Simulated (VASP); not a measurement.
# ZnS in VASP: further runs, part 2 of 3

VASP 6.6.1.

## 3. Electric field gradients, PBE (zz strain of +2 %)

The input, INCAR:

```
SYSTEM = ZnS
ALGO = Normal
EDIFF = 1E-8
ENCUT = 400
GGA = PE
GGA_COMPAT = .FALSE.
ISIF = 2
ISMEAR = -1
LASPH = .TRUE.
LCHARG = .FALSE.
LEFG = .TRUE.
LREAL = .FALSE.
LWAVE = .FALSE.
NBANDS = 26
NELM = 120
PREC = Accurate
SIGMA = 0.03
```

The input, KPOINTS:

```
k-points
0
G
  8 8 5
  0 0 0
```

The input, POSCAR:

```
ZnS
1.0
    3.8109987816      0.0000000000      0.0000000000
   -1.9054993908      3.3004217586      0.0000000000
    0.0000000000      0.0000000000      6.3586800000
Zn S
2 2
Direct
    0.3333333333      0.6666666667      0.0000000000
    0.6666666667      0.3333333333      0.5000000000
    0.3333333333      0.6666666667      0.3850000000
    0.6666666667      0.3333333333      0.8850000000
```

Potentials or basis: VASP PAW PBE potentials, release 64 (Zn, S).

Command:

```bash
cat potpaw_PBE.64/Zn/POTCAR potpaw_PBE.64/S/POTCAR > POTCAR
mpirun -np 1 vasp_std > vasp.out
```

OUTCAR:

```text
SYSTEM = ZnS
   EDIFF = 1E-8
   ENCUT = 400
   GGA = PE
   ISIF = 2
   ISMEAR = -1
   LASPH = .TRUE.
   LREAL = .FALSE.
   NELM = 120
   PREC = Accurate

 ion  position               nearest neighbor table
   1  0.333  0.667  0.000-   4 2.32   4 2.32   4 2.32   3 2.45
   2  0.667  0.333  0.500-   3 2.32   3 2.32   3 2.32   4 2.45
   3  0.333  0.667  0.385-   2 2.32   2 2.32   2 2.32   1 2.45
   4  0.667  0.333  0.885-   1 2.32   1 2.32   1 2.32   2 2.45

  LATTYP: Found a hexagonal cell.
 ALAT       =     3.8109987816
 C/A-ratio  =     1.6685074870

  Lattice vectors:

 A1 = (   3.8109987816,   0.0000000000,   0.0000000000)
 A2 = (  -1.9054993908,   3.3004217586,   0.0000000000)
 A3 = (   0.0000000000,   0.0000000000,   6.3586800000)

Analysis of symmetry for initial positions (statically):
=====================================================================
 Subroutine PRICEL returns:
 Original cell was already a primitive cell.

 Routine SETGRP: Setting up the symmetry group for a
 hexagonal supercell.

 Subroutine GETGRP returns: Found 12 space group operations
[... 897 lines left out ...]
     -0.00000      2.20028      0.00000         0.000000     -0.000000      0.379184
      1.90550      1.10014      3.17934         0.000000     -0.000000      0.379184
     -0.00000      2.20028      2.44809        -0.000000      0.000000     -0.379184
      1.90550      1.10014      5.62743         0.000000     -0.000000     -0.379184
 -----------------------------------------------------------------------------------
    total drift:                               -0.000000     -0.000000      0.000560

  FREE ENERGIE OF THE ION-ELECTRON SYSTEM (eV)
  ---------------------------------------------------
  free  energy   TOTEN  =       -13.6487528080 eV

  energy  without entropy=      -13.6487528080  energy(sigma->0) =      -13.64875281

 Electric field gradients (V/A^2)
---------------------------------------------------------------------
 ion       V_xx      V_yy      V_zz      V_xy      V_xz      V_yz
---------------------------------------------------------------------
   1     -13.579   -13.573    27.152     0.006    -0.000     0.000
   2     -13.579   -13.573    27.152     0.006     0.000    -0.000
   3       1.423     1.423    -2.846    -0.000     0.000    -0.000
   4       1.423     1.423    -2.846    -0.000    -0.000     0.000
---------------------------------------------------------------------

 Electric field gradients after diagonalization (V/A^2)
 (convention: |V_zz| > |V_xx| > |V_yy|)
----------------------------------------------------------------------
 ion       V_xx      V_yy      V_zz     asymmetry (V_yy - V_xx)/ V_zz
----------------------------------------------------------------------
   1     -13.582   -13.569    27.152       0.000
   2     -13.582   -13.569    27.152       0.000
   3       1.424     1.423    -2.846       0.000
   4       1.424     1.423    -2.846       0.000
----------------------------------------------------------------------

           NMR quadrupolar parameters

 Cq : quadrupolar parameter    Cq=e*Q*V_zz/h
 eta: asymmetry parameters     (V_yy - V_xx)/ V_zz
 Q  : nuclear electric quadrupole moment in mb (millibarn)
----------------------------------------------------------------------
 ion       Cq(MHz)       eta       Q (mb)
----------------------------------------------------------------------
   1       0.066       0.000       1.000
   2       0.066       0.000       1.000
   3      -0.007       0.000       1.000
   4      -0.007       0.000       1.000
----------------------------------------------------------------------
```

stdout:

```text
POSCAR found type information on POSCAR ZnS
 POSCAR found :  2 types and       4 ions
 scaLAPACK will be used
 LDA part: xc-table for (Slater+PW92), standard interpolation
 POSCAR, INCAR and KPOINTS ok, starting setup
 FFT: planning ... GRIDC
 FFT: planning ... GRID_SOFT
 FFT: planning ... GRID
 WAVECAR not read
 entering main loop
ion   1

ion   2

ion   3

ion   4
```

It took 45 s on 1 thread of Intel Xeon Platinum 8375C at 2.90GHz (Ice Lake), shared host; peak memory 0.18 GiB.

What came out:

```
Free energy                             : -13.6488 eV
Pressure                                : 1.0 GPa
Largest force                           : 0.379 eV/Å
Band gap on the k mesh                  : 2.14 eV
Largest electric field gradient by atom : Zn +27.2; S -2.8 V/Å²
```

Forces in eV/Å, atoms in the order of the input:
```
Zn   0.000  0.000  0.379
Zn   0.000  0.000  0.379
S    0.000  0.000 -0.379
S    0.000  0.000 -0.379
```

Levels at points of the mesh, in eV from the valence-band top:
| k point | band 16 | band 17 | band 18 | band 19 | band 20 | band 21 |
| --- | --- | --- | --- | --- | --- | --- |
| (0.00, 0.00, 0.00) | -0.06 | 0.00 | 0.00 | 2.14 | 3.09 | 6.39 |
| (0.50, 0.00, 0.00) | -2.13 | -1.50 | -0.98 | 3.70 | 4.16 | 5.11 |

Electric field gradients, principal values (V/Å²):
| atom | least | middle | greatest (by size) |
| --- | --- | --- | --- |
| 1 Zn | -13.569 | -13.582 | 27.152 |
| 2 Zn | -13.569 | -13.582 | 27.152 |
| 3 S | 1.423 | 1.424 | -2.846 |
| 4 S | 1.423 | 1.424 | -2.846 |

Caveat: the cell differs from its parent crystal (zz strain of +2 %); without QUAD_EFG the Cq values of the log hold for a quadrupole moment of 1 mb, not for the nuclei.

## 4. Electric field gradients, PBE (zz strain of +2 %)

The input, INCAR:

```
ALGO     = Normal         # electronic algorithm
EDIFF    = 1E-8           # SCF threshold, eV
ENCUT    = 400            # plane-wave cutoff, eV
GGA      = PE             # functional
GGA_COMPAT= F            
ISIF     = 2              # what is computed and relaxed
ISMEAR   = -1             # smearing method
LASPH    = T              # aspherical terms in the spheres
LCHARG   = F              # write CHGCAR
LEFG     = T            
LREAL    = F              # projectors in reciprocal space
LWAVE    = F              # write WAVECAR
NBANDS   = 26             # bands
NELM     = 120            # most SCF steps
PREC     = Accurate       # precision mode
SIGMA    = 0.03           # smearing width, eV
```

The input, KPOINTS:

```
k-points
0
Gamma
  8 8 5
```

POSCAR is that of step 3.

Potentials or basis: VASP PAW PBE potentials, release 64 (Zn, S).

Command:

```bash
cat potpaw_PBE.64/Zn/POTCAR potpaw_PBE.64/S/POTCAR > POTCAR
mpirun -np 1 vasp_std > vasp.out
```

OUTCAR:

```text
EDIFF = 1E-8
   ENCUT = 400
   GGA = PE
   ISIF = 2
   ISMEAR = -1
   LASPH = T
   LREAL = F
   NELM = 120
   PREC = Accurate

 ion  position               nearest neighbor table
   1  0.333  0.667  0.000-   4 2.32   4 2.32   4 2.32   3 2.45
   2  0.667  0.333  0.500-   3 2.32   3 2.32   3 2.32   4 2.45
   3  0.333  0.667  0.385-   2 2.32   2 2.32   2 2.32   1 2.45
   4  0.667  0.333  0.885-   1 2.32   1 2.32   1 2.32   2 2.45

  LATTYP: Found a hexagonal cell.
 ALAT       =     3.8109987816
 C/A-ratio  =     1.6685074870

  Lattice vectors:

 A1 = (   3.8109987816,   0.0000000000,   0.0000000000)
 A2 = (  -1.9054993908,   3.3004217586,   0.0000000000)
 A3 = (   0.0000000000,   0.0000000000,   6.3586800000)

Analysis of symmetry for initial positions (statically):
=====================================================================
 Subroutine PRICEL returns:
 Original cell was already a primitive cell.
[... 902 lines left out ...]
     -0.00000      2.20028      0.00000         0.000000     -0.000000      0.379184
      1.90550      1.10014      3.17934         0.000000     -0.000000      0.379184
     -0.00000      2.20028      2.44809        -0.000000      0.000000     -0.379184
      1.90550      1.10014      5.62743         0.000000     -0.000000     -0.379184
 -----------------------------------------------------------------------------------
    total drift:                               -0.000000     -0.000000      0.000560

  FREE ENERGIE OF THE ION-ELECTRON SYSTEM (eV)
  ---------------------------------------------------
  free  energy   TOTEN  =       -13.6487528080 eV

  energy  without entropy=      -13.6487528080  energy(sigma->0) =      -13.64875281

 Electric field gradients (V/A^2)
---------------------------------------------------------------------
 ion       V_xx      V_yy      V_zz      V_xy      V_xz      V_yz
---------------------------------------------------------------------
   1     -13.579   -13.573    27.152     0.006    -0.000     0.000
   2     -13.579   -13.573    27.152     0.006     0.000    -0.000
   3       1.423     1.423    -2.846    -0.000     0.000    -0.000
   4       1.423     1.423    -2.846    -0.000    -0.000     0.000
---------------------------------------------------------------------

 Electric field gradients after diagonalization (V/A^2)
 (convention: |V_zz| > |V_xx| > |V_yy|)
----------------------------------------------------------------------
 ion       V_xx      V_yy      V_zz     asymmetry (V_yy - V_xx)/ V_zz
----------------------------------------------------------------------
   1     -13.582   -13.569    27.152       0.000
   2     -13.582   -13.569    27.152       0.000
   3       1.424     1.423    -2.846       0.000
   4       1.424     1.423    -2.846       0.000
----------------------------------------------------------------------

           NMR quadrupolar parameters

 Cq : quadrupolar parameter    Cq=e*Q*V_zz/h
 eta: asymmetry parameters     (V_yy - V_xx)/ V_zz
 Q  : nuclear electric quadrupole moment in mb (millibarn)
----------------------------------------------------------------------
 ion       Cq(MHz)       eta       Q (mb)
----------------------------------------------------------------------
   1       0.066       0.000       1.000
   2       0.066       0.000       1.000
   3      -0.007       0.000       1.000
   4      -0.007       0.000       1.000
----------------------------------------------------------------------
```

stdout:

```text
POSCAR found type information on POSCAR ZnS
 POSCAR found :  2 types and       4 ions
 scaLAPACK will be used
 LDA part: xc-table for (Slater+PW92), standard interpolation
 POSCAR, INCAR and KPOINTS ok, starting setup
 FFT: planning ... GRIDC
 FFT: planning ... GRID_SOFT
 FFT: planning ... GRID
 WAVECAR not read
 entering main loop
ion   1

ion   2

ion   3

ion   4
```

It took 44 s on 1 thread of Intel Xeon Platinum 8375C at 2.90GHz (Ice Lake), shared host; peak memory 0.18 GiB.

What came out:

```
Free energy                             : -13.6488 eV
Pressure                                : 1.0 GPa
Largest force                           : 0.379 eV/Å
Band gap on the k mesh                  : 2.14 eV
Largest electric field gradient by atom : Zn +27.2; S -2.8 V/Å²
```

Forces on the atoms (eV/Å):
```
Zn   0.000  0.000  0.379
Zn   0.000  0.000  0.379
S    0.000  0.000 -0.379
S    0.000  0.000 -0.379
```

Electric field gradients, principal values (V/Å²):
| atom | least | middle | greatest (by size) |
| --- | --- | --- | --- |
| 1 Zn | -13.569 | -13.582 | 27.152 |
| 2 Zn | -13.569 | -13.582 | 27.152 |
| 3 S | 1.423 | 1.424 | -2.846 |
| 4 S | 1.423 | 1.424 | -2.846 |

Caveat: the cell differs from its parent crystal (zz strain of +2 %); without QUAD_EFG the Cq values of the log hold for a quadrupole moment of 1 mb, not for the nuclei.

[end of part 2 of 3]
